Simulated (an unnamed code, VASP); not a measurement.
**Two plane-wave programs on AsHF**

The input INCAR:

```
SYSTEM = AsHF
PREC = Accurate ; ENCUT = 700
EDIFF = 1E-7 ; ISMEAR = 0
SIGMA = 0.1 ; LREAL = .FALSE.
LASPH = .TRUE. ; NELM = 120
ALGO = Normal ; ISIF = 3
LWAVE = .FALSE. ; LCHARG = .FALSE.
GGA = PE ; IBRION = 2
NSW = 100 ; EDIFFG = -0.01
GGA_COMPAT = .FALSE. ; NELMIN = 4
```

File KPOINTS:

```
regular mesh
0
G
  18 12 10
  0 0 0
```

File POSCAR:

```
AsHF
1.0
    2.5059760104      0.0000000000      0.0000000000
    0.0000000000      4.0497885427      0.0000000000
    0.0000000000      0.0000000000      5.0539099042
H As F
1 1 1
Direct
    0.0000000000      0.0000000000      0.0000000000
    0.0000000000      0.5000000000      0.5000000000
    0.0000000000      0.0000000000      0.5000000000
```

Input for the unnamed code:

```yaml
crystal:
  lattice:
    - [2.5059760104, 0.0, 0.0]
    - [0.0, 4.0497885427, 0.0]
    - [0.0, 0.0, 5.0539099042]
  atoms:
    - { symbol: H, position: [0.0, 0.0, 0.0] }
    - { symbol: As, position: [0.0, 0.5, 0.5] }
    - { symbol: F, position: [0.0, 0.0, 0.5] }
basis:
  ecutwfc: 420
kpoints:
  mp_grid: { grid: [18, 12, 10] }
hamiltonian:
  xc: pbe
scf:
  occupations: { method: gaussian, width: 0.1 }
output:
  forces: true
  stress: true
  eigenvalues: true
  write_density: true
  write_potential: true
  elf: true
  volumetric_format: npy
relax:
  adjacent_minimum: "off"
  f_tol: 0.01
  max_steps: 80
  cell: { stress_tol: 0.05 }
```

Alike in both runs: task relaxation of cell and atoms; functional PBE; k mesh 18 × 12 × 10; occupations gaussian, width 0.1 eV; no spin polarisation.

```csv
,VASP,unnamed code
version,VASP 6.6.1,unnamed code
potentials or method,"VASP PAW PBE potentials, release 64 (H, As_d, F)","scalar-relativistic, plane waves, PAW"
plane-wave cutoff (eV),700,420
valence electrons in the cell,23,23
```

VASP gave:

| Item | Value |
| --- | --- |
| gap on the k mesh at the Fermi level, each at its own relaxed structure (eV) | none |
| relaxed volume (Å³/atom) | 16.42 |
| relaxed length of the cell vector where the two differ most in proportion (Å) | 4.783 |

Question: What did the unnamed code give for the same quantities?

Answer: gap on the k mesh at the Fermi level, each at its own relaxed structure (eV): none; relaxed volume (Å³/atom): 16.80; relaxed length of the cell vector where the two differ most in proportion (Å): 4.908.

A gap of «none» marks a metal or a gap that the smearing closes.

Run times:

|  | unnamed code | VASP |
| --- | --- | --- |
| wall time | 96 s | not given |
| run on | 1 thread | 1 core |
| processor | Intel Xeon 6975P-C (Granite Rapids) | Intel Xeon 6975P-C (Granite Rapids) |
| launch command | `dft run input.yaml --threads 1 --pin off --max-ram 2560MiB --backend cpu --events-out ev --progress --plain --runs-dir out` | `mpirun -np 1 vasp_std > vasp.out` |

Each run was timed once on a shared host, so it is rough. The unnamed code's time covers its whole relaxation, of 10 steps. The unnamed code was a development build. These times show the scale of the cost.
